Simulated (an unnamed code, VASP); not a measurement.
## Al3InAs4: VASP beside the unnamed code

```
In Al As
1.0
     0.00000    2.88013   -2.88013
    -2.88013   -5.76025   -2.88013
    -5.76025    2.88013    2.88013
In Al As
1 3 4
Direct
  0.75000 0.50000 0.25000
  0.00000 0.00000 0.00000
  0.25000 0.50000 0.75000
  0.50000 0.00000 0.50000
  0.31250 0.62500 0.43750
  0.56250 0.12500 0.18750
  0.81250 0.62500 0.93750
  0.06250 0.12500 0.68750
```

Alike in both runs: task single point; functional PBE; k mesh 6 × 6 × 4; occupations gaussian, width 0.1 eV; no spin polarisation.

|  | VASP | unnamed code |
| --- | --- | --- |
| version | VASP 6.6.1 | unnamed code |
| potentials or method | VASP PAW PBE potentials, release 64 (In_d, Al, As) | scalar-relativistic, plane waves, PAW |
| plane-wave cutoff (eV) | 500 | 420 |
| valence electrons in the cell | 42 | 82 |

The unnamed code gave:

- gap on the k mesh at the Fermi level (eV): 1.35
- least direct gap on the mesh (eV): 1.35
- pressure (GPa): 3.4
- traceless stress, the component that is largest in VASP (GPa): -0.06
- rms of the force components (eV/Å): 0.577

Q: Which values does VASP return?

A: gap on the k mesh at the Fermi level (eV): 1.36; least direct gap on the mesh (eV): 1.36; pressure (GPa): 3.5; traceless stress, the component that is largest in VASP (GPa): -0.07; rms of the force components (eV/Å): 0.576.

Atom by atom the forces differ by 0.001 eV/Å (rms over components). VASP's potentials hold 42 valence electrons a cell and the unnamed code's 82, so a difference there can come from the potentials and not from the codes.

Cost of the runs:

|  | VASP | unnamed code |
| --- | --- | --- |
| wall time | not given | 13 s |
| run on | 1 core | 4 threads |
| processor | virtual AMD Turin | AMD EPYC 7R43 (Zen 3) |
| launch command | `mpirun -np 1 vasp_std > vasp.out` | `dft run input.yaml --threads 4 --pin off --max-ram 12288MiB --backend cpu --events-out ev --progress --plain --runs-dir out` |

Each run was timed once on a shared host, so it is rough. A run may also have computed things that aren't shown. The unnamed code was a development build. These times show the scale of the cost.
